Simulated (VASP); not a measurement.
# Na (P6_3/mmc) in VASP: further runs

Runs on Na. Level: PBEsol. Tasks: single point.

Everything below comes from runs of VASP 6.6.1. Logs are shortened: lines on timing, memory, paths and dates and some standing lists are left out, and cuts for length are marked.

## 1. The cell of the first run

The structure is hexagonal, space group P6_3/mmc (No. 194). Conventional cell: a = 3.610 Å, b = 3.610 Å, c = 5.897 Å, α = 90.00°, β = 90.00°, γ = 120.00°. Na (site symmetry -6m2) has 12 Na at 3.61 Å within 4.7 Å.

This isn't the form of Na at room conditions, which is bcc.

## 2. Single point, PBEsol

The input, INCAR:

```
PREC = Accurate
ENCUT = 500
EDIFF = 1E-6
ISMEAR = -1
SIGMA = 0.15
LREAL = False
LASPH = True
NELM = 120
ALGO = Normal
ISIF = 2
LWAVE = False
LCHARG = False
GGA = PS
NBANDS = 14
GGA_COMPAT = False
```

The input, KPOINTS:

```
Automatic mesh
0
Gamma
  9 9 5
```

The input, POSCAR:

```
Na
1.0
    3.6098557203      0.0000000000      0.0000000000
   -1.8049278602      3.1262270491      0.0000000000
    0.0000000000      0.0000000000      5.8972795601
Na
2
Direct
    0.3333333333      0.6666666667      0.2500000000
    0.6666666667      0.3333333333      0.7500000000
```

Potentials or basis: VASP PAW PBE potentials, release 64 (Na_pv).

Run with:

```bash
> cat potpaw_PBE.64/Na_pv/POTCAR > POTCAR
> mpirun -np 1 vasp_std > vasp.out
```

OUTCAR:

```text
PREC = Accurate
   ENCUT = 500
   EDIFF = 1E-6
   ISMEAR = -1
   LREAL = False
   LASPH = True
   NELM = 120
   ISIF = 2
   GGA = PS

 ion  position               nearest neighbor table
   1  0.333  0.667  0.250-
   2  0.667  0.333  0.750-

  LATTYP: Found a hexagonal cell.
 ALAT       =     3.6098557203
 C/A-ratio  =     1.6336607380

  Lattice vectors:

 A1 = (   3.6098557203,   0.0000000000,   0.0000000000)
 A2 = (  -1.8049278602,   3.1262270491,   0.0000000000)
 A3 = (   0.0000000000,   0.0000000000,   5.8972795601)

Analysis of symmetry for initial positions (statically):
=====================================================================
 Subroutine PRICEL returns:
 Original cell was already a primitive cell.

 Routine SETGRP: Setting up the symmetry group for a
 hexagonal supercell.

 Subroutine GETGRP returns: Found 24 space group operations
 (whereof 12 operations were pure point group operations)
 out of a pool of 24 trial point group operations.

The static configuration has the point symmetry D_3d.
 The point group associated with its full space group is D_6h.

Analysis of symmetry for dynamics (positions and initial velocities):
=====================================================================
 Subroutine PRICEL returns:
 Original cell was already a primitive cell.

 Routine SETGRP: Setting up the symmetry group for a
 hexagonal supercell.

 Subroutine GETGRP returns: Found 24 space group operations
 (whereof 12 operations were pure point group operations)
 out of a pool of 24 trial point group operations.

The dynamic configuration has the point symmetry D_3d.
 The point group associated with its full space group is D_6h.

 Subroutine INISYM returns: Found 24 space group operations
 (whereof 12 operations are pure point group operations),
 and found     1 'primitive' translations

----------------------------------------------------------------------------------------

                                     Primitive cell

  volume of cell :      66.5521

  direct lattice vectors                    reciprocal lattice vectors
     3.609855720  0.000000000  0.000000000     0.277019382  0.159937200  0.000000000
    -1.804927860  3.126227049  0.000000000     0.000000000  0.319874399  0.000000000
     0.000000000  0.000000000  5.897279560     0.000000000  0.000000000  0.169569713

  length of vectors
     3.609855720  3.609855973  5.897279560     0.319874422  0.319874399  0.169569713

  position of ions in fractional coordinates (direct lattice)
     0.333333333  0.666666667  0.250000000
     0.666666667  0.333333333  0.750000000

  ion indices of the primitive-cell ions
   primitive index   ion index
                 1           1
                 2           2

----------------------------------------------------------------------------------------

 KPOINTS: Automatic mesh

Automatic generation of k-mesh.
 Grid dimensions read from file:
 generate k-points for:    9    9    5

 Generating k-lattice:

  Cartesian coordinates                     Fractional coordinates (reciprocal lattice)
     0.030779931  0.017770800  0.000000000     0.111111111  0.000000000  0.000000000
     0.000000000  0.035541600  0.000000000     0.000000000  0.111111111  0.000000000
     0.000000000  0.000000000  0.033913943     0.000000000  0.000000000  0.200000000

  Length of vectors
     0.035541602  0.035541600  0.033913943

  Shift w.r.t. Gamma in fractional coordinates (k-lattice)
     0.000000000  0.000000000  0.000000000

 Subroutine IBZKPT returns following result:
 ===========================================

 Found     36 irreducible k-points:

 Following reciprocal coordinates:
            Coordinates               Weight
  0.000000  0.000000  0.000000      1.000000
  0.111111  0.000000  0.000000      6.000000
  0.222222 -0.000000  0.000000      6.000000
  0.333333  0.000000  0.000000      6.000000
  0.444444 -0.000000  0.000000      6.000000
  0.111111  0.111111  0.000000      6.000000
[... 16 lines left out ...]
  0.333333  0.222222  0.200000     24.000000
  0.333333  0.333333  0.200000      4.000000
 [... further k-points ...]
   k-points           NKPTS =     36   k-points in BZ     NKDIM =     36   number of bands    NBANDS=     14
   number of dos      NEDOS =    301   number of ions     NIONS =      2
   total plane-waves  NPLWV =  37632
   dimension x,y,z NGX =    28 NGY =   28 NGZ =   48
   dimension x,y,z NGXF=    56 NGYF=   56 NGZF=   96
   ions per type =               2
   NGX,Y,Z   is equivalent  to a cutoff of  12.89, 12.89, 13.53 a.u.
   NGXF,Y,Z  is equivalent  to a cutoff of  25.79, 25.79, 27.06 a.u.
 SYSTEM =  unknown system
   PREC   = accura    normal or accurate (medium, high low for compatibility)
   ISTART =      0    job   : 0-new  1-cont  2-samecut
   ICHARG =      2    charge: 1-file 2-atom 10-const
   ISPIN  =      1    spin polarized calculation?
   LNONCOLLINEAR =      F non collinear calculations
   LSORBIT =      F    spin-orbit coupling
   LASPH  =      T    aspherical Exc in radial PAW
   ENCUT  =  500.0 eV  36.75 Ry    6.06 a.u.   6.58  6.58 10.75*2*pi/ulx,y,z
   NELM   =    120;   NELMIN=  2; NELMDL= -5     # of ELM steps
   EDIFF  = 0.1E-05   stopping-criterion for ELM
   LREAL  =      F    real-space projection
   EDIFFG = 0.1E-04   stopping-criterion for IOM
   NSW    =      0    number of steps for IOM
   IBRION =     -1    ionic relax: 0-MD 1-quasi-New 2-CG
   NFREE  =      0    steps in history (QN), initial steepest desc. (CG)
   ISIF   =      2    stress and relaxation
   ISYM   =      2    0-nonsym 1-usesym 2-fastsym
   POTIM  = 0.5000    time-step for ionic-motion
   TEBEG  =    0.0;   TEEND  =   0.0 temperature during run
   PSTRESS=    0.0 pullay stress
   NELECT =      14.0000    total number of electrons
   NUPDOWN=      -1.0000    fix difference up-down
   EMIN   =  10.00;   EMAX   =-10.00  energy-range for DOS
   EFERMI =   0.00;   METHOD = LEGACY
   ISMEAR =    -1;   SIGMA  =   0.15  broadening in eV -4-tet -1-fermi 0-gaus
   EFERMI_NEDOS =   21; number of points for ismear=-14 and -15
   IALGO  =     38    algorithm
   IMIX   =      4    mixing-type and parameters
     AMIX     =   0.40;   BMIX     =  1.00
     AMIX_MAG =   1.60;   BMIX_MAG =  1.00
  volume/ion in A,a.u.               =      33.28       224.56
  Fermi-wavevector in a.u.,A,eV,Ry     =   0.973636  1.839906 12.897886  0.947968
  Thomas-Fermi vector in A             =   2.104032
   LORBIT       =      0    0 simple, 1 ext, 2 COOP (PROOUT), +10 PAW based schemes
   GGA     = PS    functional components
   LHFCALC =     F    Hartree Fock is set to
   AEXX    =    0.0000 exact exchange contribution
   IVDW    =     0    specifies the selected vdW correction
   LEPSILON=     F    determine dielectric tensor
   LRPA    =     F    only Hartree local field effects (RPA)
 non-spin polarized calculation
  energy-cutoff  :      500.00
  volume of cell :       66.55
 maximum number of plane-waves:      1719
 NGX is ok and might be reduce to    28

 number of electron      14.0000004 magnetization

 Free energy of the ion-electron system (eV)
  ---------------------------------------------------
  ext. energy  EPLUGINS =         0.00000000
  ---------------------------------------------------
  free energy    TOTEN  =        -2.82116082 eV

  energy without entropy =       -2.76064246  energy(sigma->0) =       -2.79090164

 E-fermi :   0.6395     XC(G=0):  -6.7935

 val. band max:        0.4569749685   @ k =   0.1111   0.1111   0.2000
 cond. band min:       0.6397384554   @ k =   0.2222  -0.0000   0.2000
 fundamental gap:      0.1827634869
 Fermi energy:         0.6395496188

 k-point     1 :       0.0000    0.0000    0.0000
  band No.  band energies     occupation
      1     -24.1257      2.00000
      2     -24.0813      2.00000
      3     -24.0812      2.00000
      4     -24.0742      2.00000
      5     -24.0742      2.00000
      6     -24.0736      2.00000
      7      -2.8856      2.00000
      8       1.1830      0.05201
      9       1.7060      0.00163
     10      11.2284      0.00000
     11      11.2284      0.00000
     12      11.7294      0.00000
     13      11.7352      0.00000
     14      11.7352      0.00000

 k-point     2 :       0.1111    0.0000    0.0000
  band No.  band energies     occupation
      1     -24.1236      2.00000
      2     -24.0858      2.00000
      3     -24.0827      2.00000
      4     -24.0789      2.00000
      5     -24.0749      2.00000
      6     -24.0743      2.00000
      7      -2.6884      2.00000
      8       1.3548      0.01684
      9       1.8956      0.00046
     10       8.8119      0.00000
     11      10.2235      0.00000
     12      10.5748      0.00000
     13      12.3844      0.00000
     14      12.6440      0.00000

 k-point     3 :       0.2222   -0.0000    0.0000
  band No.  band energies     occupation
      1     -24.1179      2.00000
      2     -24.0976      2.00000
      3     -24.0907      2.00000
      4     -24.0863      2.00000
      5     -24.0770      2.00000
      6     -24.0767      2.00000
      7      -2.1021      2.00000
      8       1.8717      0.00054
      9       2.4436      0.00001
     10       6.2602      0.00000
     11       9.1317      0.00000
     12       9.2961      0.00000
     13       9.7799      0.00000
     14      11.6086      0.00000
[... 324 lines left out ...]
 k-point    23 :       0.3333    0.2222    0.2000
  band No.  band energies     occupation
      1     -24.1168      2.00000
      2     -24.1122      2.00000
      3     -24.1026      2.00000
      4     -24.0948      2.00000
      5     -24.0915      2.00000
      6     -24.0850      2.00000
      7       0.8833      0.32910
      8       2.4506      0.00001
      9       3.3382      0.00000
     10       4.1322      0.00000
     11       5.1719      0.00000
     12       6.5331      0.00000
     13       7.1618      0.00000
     14       8.6915      0.00000

 k-point    24 :       0.3333    0.3333    0.2000
  band No.  band energies     occupation
      1     -24.1115      2.00000
      2     -24.1099      2.00000
      3     -24.1099      2.00000
      4     -24.0989      2.00000
      5     -24.0888      2.00000
      6     -24.0888      2.00000
      7       2.1225      0.00010
      8       2.4001      0.00002
      9       2.4001      0.00002
     10       4.5233      0.00000
     11       5.1323      0.00000
     12       5.1323      0.00000
     13       7.7687      0.00000
     14       8.8426      0.00000

 [... further k-points ...]

------------------------ aborting loop because EDIFF is reached ----------------------------------------

  FORCE on cell =-STRESS in cart. coord.  units (eV):
  Direction    XX          YY          ZZ          XY          YZ          ZX
  --------------------------------------------------------------------------------------
  -------------------------------------------------------------------------------------
  Total        0.3084743      0.3084743      0.4243424     -0.0000000     -0.0000000      0.0000000
  in kB        7.4262138      7.4262152     10.2156259     -0.0000000     -0.0000000      0.0000000
  external PRESSURE =       8.3560183 kB  Pullay stress =       0.0000000 kB

 VOLUME and BASIS-vectors are now :
 -----------------------------------------------------------------------------
  energy-cutoff  :      500.00
  volume of cell :       66.55
      direct lattice vectors                 reciprocal lattice vectors
     3.609855720  0.000000000  0.000000000     0.277019382  0.159937200  0.000000000
    -1.804927860  3.126227049  0.000000000     0.000000000  0.319874399  0.000000000
     0.000000000  0.000000000  5.897279560     0.000000000  0.000000000  0.169569713

 POSITION                                       TOTAL-FORCE (eV/Angst)
 -----------------------------------------------------------------------------------
     -0.00000      2.08415      1.47432         0.000000      0.000000      0.000000
      1.80493      1.04208      4.42296        -0.000000     -0.000000      0.000000
 -----------------------------------------------------------------------------------
    total drift:                               -0.000000      0.000000     -0.000000

  FREE ENERGIE OF THE ION-ELECTRON SYSTEM (eV)
  ---------------------------------------------------
  free  energy   TOTEN  =        -2.8211608187 eV

  energy  without entropy=       -2.7606424588  energy(sigma->0) =       -2.79090164
```

Wall time 13 s (1 thread of Intel Xeon 8481C, shared host); peak memory 0.18 GiB.

Results:

* Free energy: -2.8212 eV
* Pressure: 0.8 GPa
* Band gap on the k mesh: zero (bands 7 and 8 overlap by 3.90 eV)

Caveat: the PAW data sets were made with another functional, which shifts forces and pressure a little.

(Part 1 of 2 ends here.)

The gap in the log of VASP goes by the Fermi energy; the results here count the filled bands.